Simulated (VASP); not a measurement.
# Ac2TeO2 (P-3m1) in VASP: a series of runs, part 2 of 2

VASP 6.6.1.

### Step 5. Single point, PBEsol

This run uses another cell than the first one, of 32.00 Å³/atom.

File INCAR:

```
SYSTEM = Ac2TeO2
PREC = Accurate ; ENCUT = 600
EDIFF = 1E-6 ; ISMEAR = 0
SIGMA = 0.05 ; LREAL = .False.
LASPH = .True. ; NELM = 200
ALGO = Normal ; ISIF = 2
LWAVE = .False. ; LCHARG = .True.
GGA = PS ; LELF = .True.
LVHAR = .True. ; NBANDS = 28
GGA_COMPAT = .False. ; LMAXMIX = 6
```

File KPOINTS:

```
Automatic mesh
0
Gamma
  6 6 4
  0 0 0
```

File POSCAR:

```
Ac2TeO2
1.0
    4.7415400185      0.0000000000      0.0000000000
   -2.3707700092      4.1062941091      0.0000000000
    0.0000000000      0.0000000000      8.2167573330
Ac O Te
2 2 1
Direct
    0.3333333333      0.6666666667      0.3130732114
    0.6666666667      0.3333333333      0.6869267886
    0.3333333333      0.6666666667      0.5982910412
    0.6666666667      0.3333333333      0.4017089588
    0.0000000000      0.0000000000      0.0000000000
```

Potentials or basis: VASP PAW PBE potentials, release 64 (Ac, O, Te).

The run is started by

```sh
$ cat potpaw_PBE.64/Ac/POTCAR potpaw_PBE.64/O/POTCAR potpaw_PBE.64/Te/POTCAR > POTCAR
$ mpirun -np 1 vasp_std > vasp.out
```

OUTCAR:

```text
SYSTEM = Ac2TeO2
   PREC = Accurate
   ENCUT = 600
   EDIFF = 1E-6
   ISMEAR = 0
   LREAL = .False.
   LASPH = .True.
   NELM = 200
   ISIF = 2
   GGA = PS

 ion  position               nearest neighbor table
   1  0.333  0.667  0.313-   3 2.34
   2  0.667  0.333  0.687-   4 2.34
   3  0.333  0.667  0.598-   1 2.34
   4  0.667  0.333  0.402-   2 2.34
   5  0.000  0.000  0.000-

  LATTYP: Found a hexagonal cell.
 ALAT       =     4.7415400185
 C/A-ratio  =     1.7329300820

  Lattice vectors:

 A1 = (   4.7415400185,   0.0000000000,   0.0000000000)
 A2 = (  -2.3707700092,   4.1062941091,   0.0000000000)
 A3 = (   0.0000000000,   0.0000000000,   8.2167573330)

Analysis of symmetry for initial positions (statically):
=====================================================================
 Subroutine PRICEL returns:
 Original cell was already a primitive cell.

 Routine SETGRP: Setting up the symmetry group for a
 hexagonal supercell.

 Subroutine GETGRP returns: Found 12 space group operations
 (whereof 12 operations were pure point group operations)
[... 169 lines left out ...]

 E-fermi :   3.9178     XC(G=0):  -8.7820

 val. band max:        3.6262330281   @ k =   0.0000   0.0000   0.5000
 cond. band min:       4.2248367959   @ k =   0.0000   0.0000   0.0000
 fundamental gap:      0.5986037677
 Fermi energy:         3.9178452102

 k-point     1 :       0.0000    0.0000    0.0000
  band No.  band energies     occupation
      1     -31.2159      2.00000
      2     -31.1730      2.00000
      3     -14.2015      2.00000
      4     -13.5606      2.00000
      5     -10.9127      2.00000
      6     -10.9127      2.00000
[... 733 lines left out ...]
     27       8.3629      0.00000
     28       8.5072      0.00000

------------------------ aborting loop because EDIFF is reached ----------------------------------------

  FORCE on cell =-STRESS in cart. coord.  units (eV):
  Direction    XX          YY          ZZ          XY          YZ          ZX
  --------------------------------------------------------------------------------------
  -------------------------------------------------------------------------------------
  Total      -10.6942790    -10.6942790    -10.5622369     -0.0000000      0.0000000     -0.0000000
  in kB     -107.1006627   -107.1006627   -105.7782925     -0.0000000      0.0000000     -0.0000000
  external PRESSURE =    -106.6598727 kB  Pullay stress =       0.0000000 kB

 VOLUME and BASIS-vectors are now :
 -----------------------------------------------------------------------------
  energy-cutoff  :      600.00
  volume of cell :      159.98
      direct lattice vectors                 reciprocal lattice vectors
     4.741540019  0.000000000  0.000000000     0.210901942  0.121764293  0.000000000
    -2.370770009  4.106294109  0.000000000     0.000000000  0.243528586  0.000000000
     0.000000000  0.000000000  8.216757333     0.000000000  0.000000000  0.121702511

 POSITION                                       TOTAL-FORCE (eV/Angst)
 -----------------------------------------------------------------------------------
     -0.00000      2.73753      2.57245         0.000000      0.000000     -0.016689
      2.37077      1.36876      5.64431         0.000000     -0.000000      0.016689
     -0.00000      2.73753      4.91601        -0.000000     -0.000000      0.019794
      2.37077      1.36876      3.30075        -0.000000      0.000000     -0.019794
      0.00000      0.00000      0.00000        -0.000000      0.000000      0.000000
 -----------------------------------------------------------------------------------
    total drift:                                0.000000     -0.000000      0.000000

  FREE ENERGIE OF THE ION-ELECTRON SYSTEM (eV)
  ---------------------------------------------------
  free  energy   TOTEN  =       -35.6552296597 eV

  energy  without entropy=      -35.6552296597  energy(sigma->0) =      -35.65522966
```

stdout:

```text
POSCAR found type information on POSCAR AcO Te
 POSCAR found :  3 types and       5 ions
 scaLAPACK will be used
 -----------------------------------------------------------------------------
|                                                                             |
|                                                                             |
|     You enforced a specific xc type in the INCAR file but a different       |
|     I HOPE YOU KNOW WHAT YOU ARE DOING!                                     |
|                                                                             |
 -----------------------------------------------------------------------------

 LDA part: xc-table for (Slater+PW92), standard interpolation
 POSCAR, INCAR and KPOINTS ok, starting setup
 FFT: planning ... GRIDC
 FFT: planning ... GRID_SOFT
 FFT: planning ... GRID
 WAVECAR not read
 entering main loop
```

It took 3.7 min on 1 thread of Intel Xeon 6975P-C (Granite Rapids), shared host; peak memory 0.43 GiB.

Results:

```yaml
Free_energy: -35.6552 eV
Pressure: -10.7 GPa
Largest_force: 0.020 eV/Å
Band_gap_on_the_k_mesh: 0.60 eV (least direct gap 0.67 eV)
```

Forces on the atoms (eV/Å):
```
Ac   0.000  0.000 -0.017
Ac   0.000  0.000  0.017
O    0.000  0.000  0.020
O    0.000  0.000 -0.020
Te   0.000  0.000  0.000
```

Caveat: the cell stands under tension; the PAW data sets were made with another functional, which shifts forces and pressure a little; spin-orbit coupling is left out, which moves the levels of the heavy elements. A k mesh can miss the band edges.

### Step 6. Single point, PBEsol

This run uses another cell than the first one, of 24.21 Å³/atom.

File INCAR:

```
PREC = Accurate ; ENCUT = 520
EDIFF = 1E-6 ; ISMEAR = 0
SIGMA = 0.05 ; LREAL = F
LASPH = T ; NELM = 100
ALGO = Normal ; ISIF = 2
LWAVE = F ; LCHARG = F
GGA = PS ; NBANDS = 28
```

File KPOINTS:

```
regular mesh
0
Gamma
  6 6 4
```

File POSCAR:

```
Ac2TeO2
1.0
    4.2465189382      0.0000000000      0.0000000000
   -2.1232594691      3.6775932781      0.0000000000
    0.0000000000      0.0000000000      7.7505143739
Ac O Te
2 2 1
Direct
    0.3333333333      0.6666666667      0.2992101394
    0.6666666667      0.3333333333      0.7007898606
    0.3333333333      0.6666666667      0.6172551272
    0.6666666667      0.3333333333      0.3827448728
    0.0000000000      0.0000000000      0.0000000000
```

Potentials or basis: VASP PAW PBE potentials, release 64 (Ac, O, Te).

The run is started by

```sh
$ cat potpaw_PBE.64/Ac/POTCAR potpaw_PBE.64/O/POTCAR potpaw_PBE.64/Te/POTCAR > POTCAR
$ mpirun -np 1 vasp_std > vasp.out
```

Run time: 85 s. Hardware: 1 thread of Intel Xeon Platinum 8488C (Sapphire Rapids), shared host; peak memory 0.29 GiB.

It converged, with:

- Free energy: -37.4278 eV
- Pressure: 0.0 GPa
- Largest force: 0.012 eV/Å
- Band gap on the k mesh: 1.08 eV (least direct gap 1.19 eV)

Forces on the atoms (eV/Å):
```
Ac   0.000  0.000  0.003
Ac   0.000  0.000 -0.003
O    0.000  0.000  0.012
O    0.000  0.000 -0.012
Te   0.000  0.000  0.000
```

Stress tensor (GPa, compression positive):
```
0.01 0.00 0.00
0.00 0.01 0.00
0.00 0.00 0.10
```

Levels at points of the mesh, in eV from the valence-band top:
| k point | band 16 | band 17 | band 18 | band 19 | band 20 | band 21 | band 22 | band 23 | band 24 | band 25 |
| --- | --- | --- | --- | --- | --- | --- | --- | --- | --- | --- |
| (0.00, 0.00, 0.00) | -3.54 | -3.38 | -1.22 | -0.11 | -0.11 | 1.08 | 3.63 | 3.66 | 3.66 | 4.25 |
| (0.50, 0.00, 0.00) | -2.53 | -2.44 | -2.44 | -1.62 | -0.71 | 1.82 | 3.44 | 4.12 | 4.22 | 4.74 |
| (0.00, 0.00, 0.50) | -3.40 | -2.63 | -2.45 | 0.00 | 0.00 | 1.96 | 2.62 | 4.05 | 4.05 | 4.42 |
| (0.50, 0.00, 0.50) | -2.78 | -2.46 | -2.01 | -1.52 | -0.82 | 2.44 | 2.44 | 4.18 | 4.37 | 4.73 |

Caveat: the PAW data sets were made with another functional, which shifts forces and pressure a little; spin-orbit coupling is left out, which moves the levels of the heavy elements. A k mesh can miss the band edges.

### Step 7. Summary

```tsv
cell	cutoff (eV)	gap on the mesh (eV)	pressure (GPa)	largest force (eV/Å)
a = 4.366, b = 4.366, c = 7.893 Å, angles 90.0, 90.0, 120.0°, 5 atoms, atomic positions A	600	0.97	-5.0	0.03
a = 4.455, b = 4.455, c = 7.979 Å, angles 90.0, 90.0, 120.0°, 5 atoms, atomic positions B	600	0.89	-7.4	0.05
a = 4.655, b = 4.655, c = 8.098 Å, angles 90.0, 90.0, 120.0°, 5 atoms, atomic positions C	600	0.76	-10.0	0.03
a = 4.742, b = 4.742, c = 8.217 Å, angles 90.0, 90.0, 120.0°, 5 atoms, atomic positions D	600	0.60	-10.7	0.02
a = 4.247, b = 4.247, c = 7.751 Å, angles 90.0, 90.0, 120.0°, 5 atoms, atomic positions E	520	1.08	0.0	0.01
```

Alike in all rows: task single point; level PBEsol; potentials or basis VASP PAW PBE potentials, release 64 (Ac, O, Te); no spin polarisation; k mesh 6 × 6 × 4; smearing gaussian 0.05 eV.

Caveats: the PAW data sets were made with another functional, which shifts forces and pressure a little; spin-orbit coupling is left out, which moves the levels of the heavy elements; the cell stands under tension (at least some runs).

Total energies depend on the potentials used, so only differences within one code and one set of settings carry meaning.
